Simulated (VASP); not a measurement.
Set up this calculation in VASP 6.6.1, as the native input.

* Task: single point
* Functional: PBE
* Potentials or basis: VASP PAW PBE potentials, release 64 (Zn, O)
* Cutoff: 520 eV
* k mesh: 12 × 12 × 1
* Occupations: fermi-dirac, width 0.02 eV
* Spin: no spin polarisation
* Dipole correction: yes
* Further INCAR settings: ALGO = Normal; EDIFF = 1e-06; NBANDS = 16; NELMDL = -8

The structure of ZnO lies in POSCAR:

```
ZnO
1.0
    3.1109778848      0.0000000000      0.0000000000
   -1.5554889424      2.6941858789      0.0000000000
    0.0000000000      0.0000000000     24.6000000000
Zn O
1 1
Direct
    0.3333333333      0.6666666667      0.3333333333
    0.6666666667      0.3333333333      0.3333333333
```

This cell differs from its parent crystal: strain -4.0%.

The input as run:

INCAR

```
SYSTEM = ZnO
ALGO = Normal ; DIPOL = 0.5 0.5 0.333
EDIFF = 1E-6 ; ENCUT = 520
GGA = PE ; GGA_COMPAT = .FALSE.
IDIPOL = 3 ; ISIF = 2
ISMEAR = -1 ; LASPH = .TRUE.
LCHARG = .FALSE. ; LDIPOL = .TRUE.
LREAL = .FALSE. ; LWAVE = .FALSE.
NBANDS = 16 ; NELM = 120
NELMDL = -8 ; PREC = Accurate
SIGMA = 0.02
```

KPOINTS

```
k-points
0
G
  12 12 1
  0 0 0
```

Potentials or basis: VASP PAW PBE potentials, release 64 (Zn, O).

Command:

```console
$ cat potpaw_PBE.64/Zn/POTCAR potpaw_PBE.64/O/POTCAR > POTCAR
$ mpirun -np 1 vasp_std > vasp.out
```

Results of the run:

```
Band gap on the k mesh : 1.60 eV
```

Caveat: the cell differs from its parent crystal (strain -4.0%).

Run time: 80 s on 1 thread of Intel(R) Xeon(R) Processor (Emerald Rapids) (shared host), peak memory 0.34 GiB.
